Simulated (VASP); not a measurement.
# Cu (I4_1/amd) in VASP: relaxation of cell and atoms with PBE

Aim: the relaxation of cell and atoms of Cu with PBE.

Program: VASP 6.6.1. These are calculated values, not measurements. Logs are shortened: lines on timing, memory, paths and dates and some standing lists are left out, and cuts for length are marked.

### 1 The cell of the first run

Symmetry: I4_1/amd, No. 141, tetragonal system. Conventional cell: a = 4.233 Å, b = 4.233 Å, c = 2.249 Å, α = 90.00°, β = 90.00°, γ = 90.00°. Cu (site symmetry -4m2) has 10 Cu at 2.19 to 2.71 Å within 2.9 Å.

### 2 Relaxation of cell and atoms, PBE, target pressure 60 GPa, at which the enthalpy is minimised

INCAR

```
SYSTEM = Cu
ALGO = Normal
EDIFF = 1E-6
EDIFFG = -0.005
ENCUT = 600
GGA = PE
IBRION = 2
ISIF = 3
ISMEAR = -1
LASPH = .TRUE.
LCHARG = .FALSE.
LREAL = .FALSE.
LWAVE = .FALSE.
NELM = 80
NSW = 32
PREC = Accurate
PSTRESS = 600.0
SIGMA = 0.05
```

KPOINTS

```
k-points
0
G
  19 19 19
  0 0 0
```

POSCAR

```
Cu
1.0
   -2.1165562024      2.1165562024      1.1243534111
    2.1165562024     -2.1165562024      1.1243534111
    2.1165562024      2.1165562024     -1.1243534111
Cu
2
Direct
   -0.3750000000     -0.1250000000     -0.2500000000
    0.3750000000      0.1250000000      0.2500000000
```

Potentials or basis: VASP PAW PBE potentials, release 64 (Cu).

On the command line:

```console
> cat potpaw_PBE.64/Cu/POTCAR > POTCAR
> mpirun -np 1 vasp_std > vasp.out
```

OUTCAR:

```text
SYSTEM = Cu
   EDIFF = 1E-6
   EDIFFG = -0.005
   ENCUT = 600
   GGA = PE
   IBRION = 2
   ISIF = 3
   ISMEAR = -1
   LASPH = .TRUE.
   LREAL = .FALSE.
   NELM = 80
   NSW = 32
   PREC = Accurate
   PSTRESS = 600.0

 ion  position               nearest neighbor table
   1  0.625  0.875  0.750-   2 2.19   2 2.19   2 2.19   2 2.19   2 2.71   2 2.71   2 2.71   2 2.71

   2  0.375  0.125  0.250-   1 2.19   1 2.19   1 2.19   1 2.19   1 2.71   1 2.71   1 2.71   1 2.71

  LATTYP: Found a body centered tetragonal cell.
 ALAT       =     4.2331124048
 C/A-ratio  =     0.5312183111

  Lattice vectors:

 A1 = (  -2.1165562024,   2.1165562024,   1.1243534111)
 A2 = (   2.1165562024,  -2.1165562024,   1.1243534111)
 A3 = (   2.1165562024,   2.1165562024,  -1.1243534111)

Analysis of symmetry for initial positions (statically):
=====================================================================
 Subroutine PRICEL returns:
 Original cell was already a primitive cell.

 Routine SETGRP: Setting up the symmetry group for a
 body centered tetragonal supercell.

 Subroutine GETGRP returns: Found 16 space group operations
 (whereof  4 operations were pure point group operations)
 out of a pool of 16 trial point group operations.

The static configuration has the point symmetry C_2h.
 The point group associated with its full space group is D_4h.

Analysis of symmetry for dynamics (positions and initial velocities):
=====================================================================
 Subroutine PRICEL returns:
 Original cell was already a primitive cell.

 Routine SETGRP: Setting up the symmetry group for a
 body centered tetragonal supercell.

 Subroutine GETGRP returns: Found 16 space group operations
 (whereof  4 operations were pure point group operations)
 out of a pool of 16 trial point group operations.

The dynamic configuration has the point symmetry C_2h.
 The point group associated with its full space group is D_4h.

 Subroutine INISYM returns: Found 16 space group operations
 (whereof  4 operations are pure point group operations),
 and found     1 'primitive' translations

----------------------------------------------------------------------------------------

                                     Primitive cell

  volume of cell :      20.1476

  direct lattice vectors                    reciprocal lattice vectors
    -2.116556202  2.116556202  1.124353411     0.000000000  0.236232801  0.444700034
     2.116556202 -2.116556202  1.124353411     0.236232801  0.000000000  0.444700034
[... 100 lines left out ...]
   ISMEAR =    -1;   SIGMA  =   0.05  broadening in eV -4-tet -1-fermi 0-gaus
   EFERMI_NEDOS =   21; number of points for ismear=-14 and -15
   IALGO  =     38    algorithm
   IMIX   =      4    mixing-type and parameters
     AMIX     =   0.40;   BMIX     =  1.00
     AMIX_MAG =   1.60;   BMIX_MAG =  1.00
  volume/ion in A,a.u.               =      10.07        67.98
  Fermi-wavevector in a.u.,A,eV,Ry     =   1.685809  3.185716 38.667082  2.841950
  Thomas-Fermi vector in A             =   2.768586
   LORBIT       =      0    0 simple, 1 ext, 2 COOP (PROOUT), +10 PAW based schemes
   GGA     = PE    functional components
   LHFCALC =     F    Hartree Fock is set to
   AEXX    =    0.0000 exact exchange contribution
   IVDW    =     0    specifies the selected vdW correction
   LEPSILON=     F    determine dielectric tensor
   LRPA    =     F    only Hartree local field effects (RPA)
 conjugate gradient relaxation of ions
 non-spin polarized calculation
  energy-cutoff  :      600.00
  volume of cell :       20.15
 maximum number of plane-waves:       693
 NGX is ok and might be reduce to    28

--------------------------------------- Ionic step        1  -------------------------------------------

 number of electron      21.9999989 magnetization

 Free energy of the ion-electron system (eV)
  ---------------------------------------------------
  ext. energy  EPLUGINS =         0.00000000
  ---------------------------------------------------
  free energy    TOTEN  =        -5.90037068 eV

  energy without entropy =       -5.89581641  energy(sigma->0) =       -5.89809354

------------------------ aborting loop because EDIFF is reached ----------------------------------------

  FORCE on cell =-STRESS in cart. coord.  units (eV):
  Direction    XX          YY          ZZ          XY          YZ          ZX
  --------------------------------------------------------------------------------------
  -------------------------------------------------------------------------------------
  Total        7.6315924      7.6315924      7.6547297      0.0000000     -0.0000000     -0.0000000
  in kB      606.8806748    606.8806748    608.7205993      0.0000000     -0.0000000     -0.0000000
  external PRESSURE =       7.4939830 kB  Pullay stress =     600.0000000 kB
[... 63 lines left out ...]
--------------------------------------- Ionic step        3  -------------------------------------------

 number of electron      21.9999989 magnetization

 Free energy of the ion-electron system (eV)
  ---------------------------------------------------
  ext. energy  EPLUGINS =         0.00000000
  ---------------------------------------------------
  free energy    TOTEN  =        -5.91377612 eV

  energy without entropy =       -5.90922257  energy(sigma->0) =       -5.91149935

 E-fermi :   9.7213     XC(G=0): -13.6088

 val. band max:        9.7152922001   @ k =  -0.2105  -0.2632   0.1579
 cond. band min:       9.7237337231   @ k =   0.4211   0.0526  -0.0000
 fundamental gap:      0.0084415229
 Fermi energy:         9.7212853506

 k-point     1 :       0.0000    0.0000    0.0000
  band No.  band energies     occupation
      1      -0.8298      2.00000
      2       3.6853      2.00000
      3       4.6122      2.00000
      4       4.8570      2.00000
      5       5.2772      2.00000
      6       7.3020      2.00000
      7       7.3020      2.00000
      8       7.3364      2.00000
      9       7.3364      2.00000
     10       8.0912      2.00000
     11       8.6593      2.00000
     12      15.1080      0.00000
     13      15.1080      0.00000
     14      21.7299      0.00000
[... 401 lines left out ...]
      2       4.2893      2.00000
      3       4.8404      2.00000
      4       5.4179      2.00000
      5       5.8479      2.00000
      6       6.2065      2.00000
      7       6.6654      2.00000
      8       6.9722      2.00000
      9       7.0976      2.00000
     10       7.8593      2.00000
     11       8.3421      2.00000
     12      14.8461      0.00000
     13      16.4438      0.00000
     14      23.9202      0.00000
     15      25.0748      0.00000

 [... further k-points ...]
[... 5 lines left out ...]
  --------------------------------------------------------------------------------------
  -------------------------------------------------------------------------------------
  Total        7.5563582      7.5563582      7.5660548      0.0000000      0.0000000     -0.0000000
  in kB      599.8375514    599.8375514    600.6072845      0.0000000      0.0000000     -0.0000000
  external PRESSURE =       0.0941291 kB  Pullay stress =     600.0000000 kB
[... 21 lines left out ...]
  energy  without entropy=       -5.9092225735  energy(sigma->0) =       -5.91149935

  enthalpy is  TOTEN    =         1.6446284596 eV   P V=        7.5584045830

 reached required accuracy - stopping structural energy minimisation
```

CONTCAR:

```text
Cu
   1.00000000000000
    -2.1177006103562879    2.1177006103562879    1.1251239050001902
     2.1177006103562879   -2.1177006103562879    1.1251239050001902
     2.1177006103562879    2.1177006103562879   -1.1251239050001902
  Cu
     2
Direct
     0.6250000000000000    0.8750000000000000    0.7500000000000000
     0.3750000000000000    0.1250000000000000    0.2500000000000000

  0.00000000E+00  0.00000000E+00  0.00000000E+00
  0.00000000E+00  0.00000000E+00  0.00000000E+00
```

It took 8.7 min on 1 thread of Intel Xeon Platinum 8259CL at 2.50GHz (Skylake/Cascade Lake), shared host; peak memory 0.31 GiB.

Results:

```
Free energy                                                : -5.9138 eV
Relaxed volume                                             : 10.09 Å³/atom
Relaxed cell                                               : a = 3.199 Å, b = 3.199 Å, c = 3.199 Å, α = 97.10°, β = 97.10°, γ = 138.82°
Space group after relaxing (to 0.1 Å)                      : I4_1/amd (No. 141)
Energy change on relaxing (the run minimises the enthalpy) : -6.7 meV/atom
Ionic steps                                                : 3
Pressure after relaxing                                    : 60.0 GPa
Band gap on the k mesh                                     : zero (bands 11 and 12 overlap by 5.88 eV)
```

Stress tensor (GPa, compression positive):
```
59.98  0.00  0.00
 0.00 59.98  0.00
 0.00  0.00 60.06
```

Step by step:
```csv
step,energy change (eV),largest force (eV/Å),pressure (GPa),volume (Å³)
1,0.0000,0.0000,60.75,20.15
2,-0.0510,0.0000,58.12,20.29
3,-0.0134,0.0000,60.01,20.18
```

Final structure:
```yaml
crystal:
  lattice:
    - [-2.11770, 2.11770, 1.12512]
    - [2.11770, -2.11770, 1.12512]
    - [2.11770, 2.11770, -1.12512]
  atoms:
    - { symbol: Cu, position: [0.62500, 0.87500, 0.75000] }
    - { symbol: Cu, position: [0.37500, 0.12500, 0.25000] }
```

Caveat: the cell is relaxed towards a set pressure, so the run minimises the enthalpy, not the energy.
